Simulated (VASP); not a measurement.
# Rh (P6_3/mmc) in VASP: notebook

Runs on Rh. Level: PBEsol. Tasks: relaxation of cell and atoms.

All numbers are computed with VASP 6.6.1; they aren't measurements. Logs are shortened: lines on timing, memory, paths and dates and some standing lists are left out, and cuts for length are marked.

## 1. The cell of the first run

It takes space group P6_3/mmc (No. 194, hexagonal). The conventional cell has a = 2.731 Å, b = 2.731 Å, c = 4.428 Å, α = 90.00°, β = 90.00°, γ = 120.00°. Within 3.6 Å of Rh (site symmetry -6m2) lie 12 Rh at 2.72 to 2.73 Å.

This isn't the form of Rh at room conditions, which is fcc.

## 2. Relaxation of cell and atoms, PBEsol, target pressure 5 GPa, at which the enthalpy is minimised

INCAR

```
SYSTEM = Rh
PREC = Accurate ; ENCUT = 600
EDIFF = 1E-6 ; ISMEAR = -1
SIGMA = 0.05 ; LREAL = .False.
LASPH = .True. ; NELM = 60
ALGO = Normal ; ISIF = 3
LWAVE = .False. ; LCHARG = .False.
GGA = PS ; IBRION = 2
NSW = 80 ; EDIFFG = -0.01
PSTRESS = 50.0
```

KPOINTS

```
Automatic mesh
0
Gamma
  11 11 6
  0 0 0
```

POSCAR

```
Rh
1.0
    2.7309790422      0.0000000000      0.0000000000
   -1.3654895211      2.3650972278      0.0000000000
    0.0000000000      0.0000000000      4.4284890000
Rh
2
Direct
    0.3333333333      0.6666666667      0.2500000000
    0.6666666667      0.3333333333      0.7500000000
```

Potentials or basis: VASP PAW PBE potentials, release 64 (Rh_pv).

On the command line:

```bash
$ cat potpaw_PBE.64/Rh_pv/POTCAR > POTCAR
$ mpirun -np 1 vasp_std > vasp.out
```

OUTCAR:

```text
SYSTEM = Rh
   PREC = Accurate
   ENCUT = 600
   EDIFF = 1E-6
   ISMEAR = -1
   LREAL = .False.
   LASPH = .True.
   NELM = 60
   ISIF = 3
   GGA = PS
   IBRION = 2
   NSW = 80
   EDIFFG = -0.01
   PSTRESS = 50.0

 ion  position               nearest neighbor table
   1  0.333  0.667  0.250-   2 2.72   2 2.72   2 2.72   2 2.72   2 2.72   2 2.72
   2  0.667  0.333  0.750-   1 2.72   1 2.72   1 2.72   1 2.72   1 2.72   1 2.72

  LATTYP: Found a hexagonal cell.
 ALAT       =     2.7309790422
 C/A-ratio  =     1.6215756077

  Lattice vectors:

 A1 = (   2.7309790422,   0.0000000000,   0.0000000000)
 A2 = (  -1.3654895211,   2.3650972278,   0.0000000000)
 A3 = (   0.0000000000,   0.0000000000,   4.4284890000)

Analysis of symmetry for initial positions (statically):
=====================================================================
 Subroutine PRICEL returns:
 Original cell was already a primitive cell.

 Routine SETGRP: Setting up the symmetry group for a
 hexagonal supercell.

 Subroutine GETGRP returns: Found 24 space group operations
 (whereof 12 operations were pure point group operations)
 out of a pool of 24 trial point group operations.

The static configuration has the point symmetry D_3d.
 The point group associated with its full space group is D_6h.

Analysis of symmetry for dynamics (positions and initial velocities):
=====================================================================
 Subroutine PRICEL returns:
 Original cell was already a primitive cell.

 Routine SETGRP: Setting up the symmetry group for a
 hexagonal supercell.

 Subroutine GETGRP returns: Found 24 space group operations
 (whereof 12 operations were pure point group operations)
 out of a pool of 24 trial point group operations.

The dynamic configuration has the point symmetry D_3d.
 The point group associated with its full space group is D_6h.

 Subroutine INISYM returns: Found 24 space group operations
 (whereof 12 operations are pure point group operations),
 and found     1 'primitive' translations

----------------------------------------------------------------------------------------

                                     Primitive cell

  volume of cell :      28.6037

  direct lattice vectors                    reciprocal lattice vectors
     2.730979042  0.000000000  0.000000000     0.366169049  0.211407799  0.000000000
    -1.365489521  2.365097228  0.000000000     0.000000000  0.422815599  0.000000000
     0.000000000  0.000000000  4.428489000     0.000000000  0.000000000  0.225810655

  length of vectors
     2.730979042  2.730979042  4.428489000     0.422815599  0.422815599  0.225810655

  position of ions in fractional coordinates (direct lattice)
     0.333333333  0.666666667  0.250000000
     0.666666667  0.333333333  0.750000000

  ion indices of the primitive-cell ions
   primitive index   ion index
                 1           1
                 2           2

----------------------------------------------------------------------------------------

 KPOINTS: Automatic mesh

Automatic generation of k-mesh.
 Grid dimensions read from file:
 generate k-points for:   11   11    6

 Generating k-lattice:

  Cartesian coordinates                     Fractional coordinates (reciprocal lattice)
     0.033288095  0.019218891  0.000000000     0.090909091  0.000000000  0.000000000
     0.000000000  0.038437782  0.000000000     0.000000000  0.090909091  0.000000000
     0.000000000  0.000000000  0.037635109     0.000000000  0.000000000  0.166666667

  Length of vectors
     0.038437782  0.038437782  0.037635109

  Shift w.r.t. Gamma in fractional coordinates (k-lattice)
     0.000000000  0.000000000  0.000000000

 Subroutine IBZKPT returns following result:
 ===========================================

 Found     64 irreducible k-points:

 Following reciprocal coordinates:
            Coordinates               Weight
  0.000000  0.000000  0.000000      1.000000
  0.090909 -0.000000  0.000000      6.000000
  0.181818 -0.000000  0.000000      6.000000
  0.272727 -0.000000  0.000000      6.000000
  0.363636 -0.000000  0.000000      6.000000
  0.454545 -0.000000  0.000000      6.000000
[... 16 lines left out ...]
  0.090909  0.090909  0.166667     12.000000
  0.181818  0.090909  0.166667     24.000000
 [... further k-points ...]
   k-points           NKPTS =     64   k-points in BZ     NKDIM =     64   number of bands    NBANDS=     19
   number of dos      NEDOS =    301   number of ions     NIONS =      2
   total plane-waves  NPLWV =  20736
   dimension x,y,z NGX =    24 NGY =   24 NGZ =   36
   dimension x,y,z NGXF=    48 NGYF=   48 NGZF=   72
   ions per type =               2
   NGX,Y,Z   is equivalent  to a cutoff of  14.61, 14.61, 13.51 a.u.
   NGXF,Y,Z  is equivalent  to a cutoff of  29.22, 29.22, 27.03 a.u.
 SYSTEM =  Rh
   PREC   = accura    normal or accurate (medium, high low for compatibility)
   ISTART =      0    job   : 0-new  1-cont  2-samecut
   ICHARG =      2    charge: 1-file 2-atom 10-const
   ISPIN  =      1    spin polarized calculation?
   LNONCOLLINEAR =      F non collinear calculations
   LSORBIT =      F    spin-orbit coupling
   LASPH  =      T    aspherical Exc in radial PAW
   ENCUT  =  600.0 eV  44.10 Ry    6.64 a.u.   5.45  5.45  8.84*2*pi/ulx,y,z
   NELM   =     60;   NELMIN=  2; NELMDL= -5     # of ELM steps
   EDIFF  = 0.1E-05   stopping-criterion for ELM
   LREAL  =      F    real-space projection
   EDIFFG = -.1E-01   stopping-criterion for IOM
   NSW    =     80    number of steps for IOM
   IBRION =      2    ionic relax: 0-MD 1-quasi-New 2-CG
   NFREE  =      1    steps in history (QN), initial steepest desc. (CG)
   ISIF   =      3    stress and relaxation
   ISYM   =      2    0-nonsym 1-usesym 2-fastsym
   POTIM  = 0.5000    time-step for ionic-motion
   TEBEG  =    0.0;   TEEND  =   0.0 temperature during run
   PSTRESS=   50.0 pullay stress
   NELECT =      30.0000    total number of electrons
   NUPDOWN=      -1.0000    fix difference up-down
   EMIN   =  10.00;   EMAX   =-10.00  energy-range for DOS
   EFERMI =   0.00;   METHOD = LEGACY
   ISMEAR =    -1;   SIGMA  =   0.05  broadening in eV -4-tet -1-fermi 0-gaus
   EFERMI_NEDOS =   21; number of points for ismear=-14 and -15
   IALGO  =     38    algorithm
   IMIX   =      4    mixing-type and parameters
     AMIX     =   0.40;   BMIX     =  1.00
     AMIX_MAG =   1.60;   BMIX_MAG =  1.00
  volume/ion in A,a.u.               =      14.30        96.51
  Fermi-wavevector in a.u.,A,eV,Ry     =   1.663314  3.143208 37.642066  2.766614
  Thomas-Fermi vector in A             =   2.750053
   LORBIT       =      0    0 simple, 1 ext, 2 COOP (PROOUT), +10 PAW based schemes
   GGA     = PS    functional components
   LHFCALC =     F    Hartree Fock is set to
   AEXX    =    0.0000 exact exchange contribution
   IVDW    =     0    specifies the selected vdW correction
   LEPSILON=     F    determine dielectric tensor
   LRPA    =     F    only Hartree local field effects (RPA)
 conjugate gradient relaxation of ions
 non-spin polarized calculation
  energy-cutoff  :      600.00
  volume of cell :       28.60
 maximum number of plane-waves:       989
 NGX is ok and might be reduce to    24

--------------------------------------- Ionic step        1  -------------------------------------------

 number of electron      29.9999999 magnetization

 Free energy of the ion-electron system (eV)
  ---------------------------------------------------
  ext. energy  EPLUGINS =         0.00000000
  ---------------------------------------------------
  free energy    TOTEN  =       -16.13608506 eV

  energy without entropy =      -16.10597158  energy(sigma->0) =      -16.12102832

------------------------ aborting loop because EDIFF is reached ----------------------------------------

  FORCE on cell =-STRESS in cart. coord.  units (eV):
  Direction    XX          YY          ZZ          XY          YZ          ZX
  --------------------------------------------------------------------------------------
  -------------------------------------------------------------------------------------
  Total       -2.3898470     -2.3898470     -2.6357099      0.0000000     -0.0000000      0.0000000
  in kB     -133.8621327   -133.8621327   -147.6336168      0.0000000     -0.0000000      0.0000000
  external PRESSURE =    -188.4526274 kB  Pullay stress =      50.0000000 kB
[... 213 lines left out ...]
  enthalpy is  TOTEN    =       -15.3663125781 eV   P V=        0.8318546173

--------------------------------------- Ionic step        7  -------------------------------------------

 number of electron      30.0000001 magnetization

 Free energy of the ion-electron system (eV)
  ---------------------------------------------------
  ext. energy  EPLUGINS =         0.00000000
  ---------------------------------------------------
  free energy    TOTEN  =       -16.19815970 eV

  energy without entropy =      -16.17110819  energy(sigma->0) =      -16.18463395

 E-fermi :  12.4332     XC(G=0): -14.4172

 val. band max:       12.4211752978   @ k =   0.0909  -0.0000   0.3333
 cond. band min:      12.4339965586   @ k =   0.3636  -0.0000   0.0000
 fundamental gap:      0.0128212608
 Fermi energy:        12.4332483054

 k-point     1 :       0.0000    0.0000    0.0000
  band No.  band energies     occupation
      1     -34.8769      2.00000
      2     -34.1466      2.00000
      3     -34.1466      2.00000
      4     -34.0368      2.00000
      5     -34.0275      2.00000
      6     -34.0275      2.00000
[... 11 lines left out ...]
     18      13.0488      0.00001
     19      21.3364      0.00000
[... 489 lines left out ...]
      3     -34.3589      2.00000
      4     -34.2256      2.00000
      5     -34.1117      2.00000
      6     -34.0987      2.00000
[... 11 lines left out ...]
     18      16.9610      0.00000
     19      23.0792      0.00000

 [... further k-points ...]
[... 5 lines left out ...]
  --------------------------------------------------------------------------------------
  -------------------------------------------------------------------------------------
  Total        0.8419499      0.8419499      0.8422485      0.0000000     -0.0000000      0.0000000
  in kB       50.6073198     50.6073198     50.6252697      0.0000000     -0.0000000      0.0000000
  external PRESSURE =       0.6133031 kB  Pullay stress =      50.0000000 kB
[... 17 lines left out ...]
  FREE ENERGIE OF THE ION-ELECTRON SYSTEM (eV)
  ---------------------------------------------------
  free  energy   TOTEN  =       -16.1981597014 eV

  energy  without entropy=      -16.1711081943  energy(sigma->0) =      -16.18463395

  enthalpy is  TOTEN    =       -15.3663137716 eV   P V=        0.8318459298

 reached required accuracy - stopping structural energy minimisation
```

Wall time 66 s (1 thread of Intel Xeon Platinum 8559C (Emerald Rapids), shared host); peak memory 0.18 GiB.

What came out:

```yaml
Free_energy: -16.1982 eV
Relaxed_volume: 13.33 Å³/atom
Relaxed_cell: a = 2.670 Å, b = 2.670 Å, c = 4.317 Å, α = 90.00°, β = 90.00°, γ = 120.00°
Space_group_after_relaxing_to_0.1_Å: P6_3/mmc (No. 194)
Energy_change_on_relaxing_the_run_minimises_the_enthalpy: -31.0 meV/atom
Ionic_steps: 7
Pressure_after_relaxing: 5.1 GPa
Band_gap_on_the_k_mesh: zero (bands 15 and 16 overlap by 2.51 eV)
```

Step by step:
| step | energy change (eV) | largest force (eV/Å) | pressure (GPa) | volume (Å³) |
| --- | --- | --- | --- | --- |
| 1 | 0.0000 | 0.0000 | -13.85 | 28.60 |
| 2 | 1.1539 | 0.0000 | 97.37 | 22.19 |
| 3 | -0.0656 | 0.0000 | 3.45 | 26.79 |
| 4 | -0.0631 | 0.0000 | 4.62 | 26.69 |
| 5 | -0.0620 | 0.0000 | 5.08 | 26.65 |
| 6 | -0.0621 | 0.0000 | 5.06 | 26.66 |
| 7 | -0.0621 | 0.0000 | 5.06 | 26.66 |

Final structure:
```
Rh
1.0
     2.67018    0.00000    0.00000
    -1.33509    2.31244    0.00000
     0.00000    0.00000    4.31690
Rh
2
Direct
  0.33333 0.66667 0.25000
  0.66667 0.33333 0.75000
```

Caveat: the cell is relaxed towards a set pressure, so the run minimises the enthalpy, not the energy; the PAW data sets were made with another functional, which shifts forces and pressure a little.

## 3. Relaxation of cell and atoms, PBEsol, target pressure 10 GPa, at which the enthalpy is minimised

INCAR

```
SYSTEM = Rh
  PREC = Accurate
  ENCUT = 600
  EDIFF = 1E-6
  ISMEAR = -1
  SIGMA = 0.05
  LREAL = .False.
  LASPH = .True.
  NELM = 100
  ALGO = Normal
  ISIF = 3
  LWAVE = .False.
  LCHARG = .False.
  GGA = PS
  IBRION = 2
  NSW = 80
  EDIFFG = -0.01
  PSTRESS = 100.0
```

KPOINTS

```
regular mesh
0
Gamma
  11 11 6
  0 0 0
```

POSCAR is that of step 2.

Potentials or basis: VASP PAW PBE potentials, release 64 (Rh_pv).

On the command line:

```bash
$ cat potpaw_PBE.64/Rh_pv/POTCAR > POTCAR
$ mpirun -np 1 vasp_std > vasp.out
```

OUTCAR:

```text
SYSTEM = Rh
   PREC = Accurate
   ENCUT = 600
   EDIFF = 1E-6
   ISMEAR = -1
   LREAL = .False.
   LASPH = .True.
   NELM = 100
   ISIF = 3
   GGA = PS
   IBRION = 2
   NSW = 80
   EDIFFG = -0.01
   PSTRESS = 100.0

 ion  position               nearest neighbor table
   1  0.333  0.667  0.250-   2 2.72   2 2.72   2 2.72   2 2.72   2 2.72   2 2.72
   2  0.667  0.333  0.750-   1 2.72   1 2.72   1 2.72   1 2.72   1 2.72   1 2.72

  LATTYP: Found a hexagonal cell.
 ALAT       =     2.7309790422
 C/A-ratio  =     1.6215756077

  Lattice vectors:

 A1 = (   2.7309790422,   0.0000000000,   0.0000000000)
 A2 = (  -1.3654895211,   2.3650972278,   0.0000000000)
 A3 = (   0.0000000000,   0.0000000000,   4.4284890000)

Analysis of symmetry for initial positions (statically):
=====================================================================
 Subroutine PRICEL returns:
 Original cell was already a primitive cell.

 Routine SETGRP: Setting up the symmetry group for a
 hexagonal supercell.

 Subroutine GETGRP returns: Found 24 space group operations
 (whereof 12 operations were pure point group operations)
 out of a pool of 24 trial point group operations.

The static configuration has the point symmetry D_3d.
 The point group associated with its full space group is D_6h.

Analysis of symmetry for dynamics (positions and initial velocities):
=====================================================================
 Subroutine PRICEL returns:
 Original cell was already a primitive cell.

 Routine SETGRP: Setting up the symmetry group for a
 hexagonal supercell.

 Subroutine GETGRP returns: Found 24 space group operations
 (whereof 12 operations were pure point group operations)
 out of a pool of 24 trial point group operations.

The dynamic configuration has the point symmetry D_3d.
 The point group associated with its full space group is D_6h.

 Subroutine INISYM returns: Found 24 space group operations
[... 117 lines left out ...]
     AMIX_MAG =   1.60;   BMIX_MAG =  1.00
  volume/ion in A,a.u.               =      14.30        96.51
  Fermi-wavevector in a.u.,A,eV,Ry     =   1.663314  3.143208 37.642066  2.766614
  Thomas-Fermi vector in A             =   2.750053
   LORBIT       =      0    0 simple, 1 ext, 2 COOP (PROOUT), +10 PAW based schemes
   GGA     = PS    functional components
   LHFCALC =     F    Hartree Fock is set to
   AEXX    =    0.0000 exact exchange contribution
   IVDW    =     0    specifies the selected vdW correction
   LEPSILON=     F    determine dielectric tensor
   LRPA    =     F    only Hartree local field effects (RPA)
 conjugate gradient relaxation of ions
 non-spin polarized calculation
  energy-cutoff  :      600.00
  volume of cell :       28.60
 maximum number of plane-waves:       989
 NGX is ok and might be reduce to    24

--------------------------------------- Ionic step        1  -------------------------------------------

 number of electron      29.9999999 magnetization

 Free energy of the ion-electron system (eV)
  ---------------------------------------------------
  ext. energy  EPLUGINS =         0.00000000
  ---------------------------------------------------
  free energy    TOTEN  =       -16.13608506 eV

  energy without entropy =      -16.10597158  energy(sigma->0) =      -16.12102832

------------------------ aborting loop because EDIFF is reached ----------------------------------------

  FORCE on cell =-STRESS in cart. coord.  units (eV):
  Direction    XX          YY          ZZ          XY          YZ          ZX
  --------------------------------------------------------------------------------------
  -------------------------------------------------------------------------------------
  Total       -2.3898470     -2.3898470     -2.6357099      0.0000000     -0.0000000      0.0000000
  in kB     -133.8621327   -133.8621327   -147.6336168      0.0000000     -0.0000000      0.0000000
  external PRESSURE =    -238.4526274 kB  Pullay stress =     100.0000000 kB
[... 177 lines left out ...]
--------------------------------------- Ionic step        6  -------------------------------------------

 number of electron      30.0000000 magnetization

 Free energy of the ion-electron system (eV)
  ---------------------------------------------------
  ext. energy  EPLUGINS =         0.00000000
  ---------------------------------------------------
  free energy    TOTEN  =       -16.17978160 eV

  energy without entropy =      -16.15338282  energy(sigma->0) =      -16.16658221

 E-fermi :  12.7200     XC(G=0): -14.5139

 val. band max:       12.7087609489   @ k =   0.0909  -0.0000   0.3333
 cond. band min:      12.7218057139   @ k =   0.3636  -0.0000   0.0000
 fundamental gap:      0.0130447649
 Fermi energy:        12.7199719653

 k-point     1 :       0.0000    0.0000    0.0000
  band No.  band energies     occupation
      1     -34.6612      2.00000
      2     -33.8936      2.00000
      3     -33.8936      2.00000
      4     -33.7776      2.00000
      5     -33.7687      2.00000
      6     -33.7687      2.00000
[... 505 lines left out ...]
      6     -33.8433      2.00000
[... 11 lines left out ...]
     18      17.3193      0.00000
     19      23.5001      0.00000

 [... further k-points ...]
[... 5 lines left out ...]
  --------------------------------------------------------------------------------------
  -------------------------------------------------------------------------------------
  Total        1.6441150      1.6441150      1.6390718      0.0000000      0.0000000      0.0000000
  in kB      100.3015048    100.3015048     99.9938330      0.0000000      0.0000000      0.0000000
  external PRESSURE =       0.1989476 kB  Pullay stress =     100.0000000 kB
[... 21 lines left out ...]
  energy  without entropy=      -16.1533828246  energy(sigma->0) =      -16.16658221

  enthalpy is  TOTEN    =       -14.5406087409 eV   P V=        1.6391728639

 reached required accuracy - stopping structural energy minimisation
```

It took 67 s on 1 thread of Intel Xeon Platinum 8559C (Emerald Rapids), shared host; peak memory 0.18 GiB.

What came out:

- Free energy: -16.1798 eV
- Relaxed volume: 13.13 Å³/atom
- Relaxed cell: a = 2.657 Å, b = 2.657 Å, c = 4.296 Å, α = 90.00°, β = 90.00°, γ = 120.00°
- Space group after relaxing (to 0.1 Å): P6_3/mmc (No. 194)
- Energy change on relaxing (the run minimises the enthalpy): -21.8 meV/atom
- Ionic steps: 6
- Pressure after relaxing: 10.0 GPa
- Band gap on the k mesh: zero (bands 15 and 16 overlap by 2.57 eV)

Step by step:
```tsv
step	energy change (eV)	largest force (eV/Å)	pressure (GPa)	volume (Å³)
1	0.0000	0.0000	-13.85	28.60
2	2.3466	0.0000	157.06	20.67
3	-0.0549	0.0000	7.29	26.47
4	-0.0474	0.0000	9.17	26.32
5	-0.0436	0.0000	10.01	26.26
6	-0.0437	0.0000	10.02	26.26
```

Final structure:
```
Rh
1.0
     2.65688    0.00000    0.00000
    -1.32844    2.30093    0.00000
     0.00000    0.00000    4.29595
Rh
2
Direct
  0.33333 0.66667 0.25000
  0.66667 0.33333 0.75000
```

Caveat: the cell is relaxed towards a set pressure, so the run minimises the enthalpy, not the energy; the PAW data sets were made with another functional, which shifts forces and pressure a little.
